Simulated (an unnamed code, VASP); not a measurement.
## LaScN2: VASP beside the unnamed code

The input INCAR:

```
SYSTEM = LaScN2
PREC = Accurate
ENCUT = 520
EDIFF = 1E-6
ISMEAR = -1
SIGMA = 0.02
LREAL = .FALSE.
LASPH = .TRUE.
NELM = 60
ALGO = Normal
ISIF = 2
LWAVE = .FALSE.
LCHARG = .FALSE.
GGA = PE
NBANDS = 24
```

Contents of KPOINTS:

```
Automatic mesh
0
G
  6 6 4
  0 0 0
```

The input POSCAR:

```
LaScN2
1.0
    3.5361578791      0.0000000000      0.0000000000
    0.0000000000      3.5361578791      0.0000000000
    0.0000000000      0.0000000000      4.9542300853
Sc N La
1 2 1
Direct
    0.0000000000      0.0000000000      0.0000000000
    0.0000000000      0.0000000000      0.5000000000
    0.5000000000      0.5000000000      0.0000000000
    0.5000000000      0.5000000000      0.5000000000
```

Input for the unnamed code:

```yaml
crystal:
  lattice:
    - [3.5361578791, 0.0, 0.0]
    - [0.0, 3.5361578791, 0.0]
    - [0.0, 0.0, 4.9542300853]
  atoms:
    - { symbol: Sc, position: [0.0, 0.0, 0.0] }
    - { symbol: "N", position: [0.0, 0.0, 0.5] }
    - { symbol: La, position: [0.5, 0.5, 0.5] }
    - { symbol: "N", position: [0.5, 0.5, 0.0] }
kpoints:
  mp_grid: { grid: [6, 6, 4] }
hamiltonian:
  xc: pbe
scf:
  occupations: { method: fermi_dirac, width: 0.02 }
  n_extra_bands: 5
output:
  forces: true
  stress: true
  eigenvalues: true
```

Alike in both runs: task single point; functional PBE; k mesh 6 × 6 × 4; occupations fermi-dirac, width 0.02 eV; no spin polarisation.

```csv
,VASP,unnamed code
version,VASP 6.6.1,unnamed code
potentials or method,"VASP PAW PBE potentials, release 64 (Sc_sv, N, La)","plane waves, PAW"
plane-wave cutoff (eV),520,420
valence electrons in the cell,32,32
```

```csv
,VASP,unnamed code,unnamed code less VASP
pressure (GPa),-0.1,0.0,+0.06
```

Spin-orbit coupling is off throughout.

Run times:

- unnamed code: 1.3 s of wall time on 2 threads of an Arm Neoverse V2, started by `dft run input.yaml --threads 2 --pin off --max-ram 2764MiB --backend cpu --events-out ev --progress --plain --runs-dir out`.

Each time is that of a single run on a host shared with other jobs, which can slow it. A time includes anything else that the run computed. The unnamed code was a development build. These times show the scale of the cost.
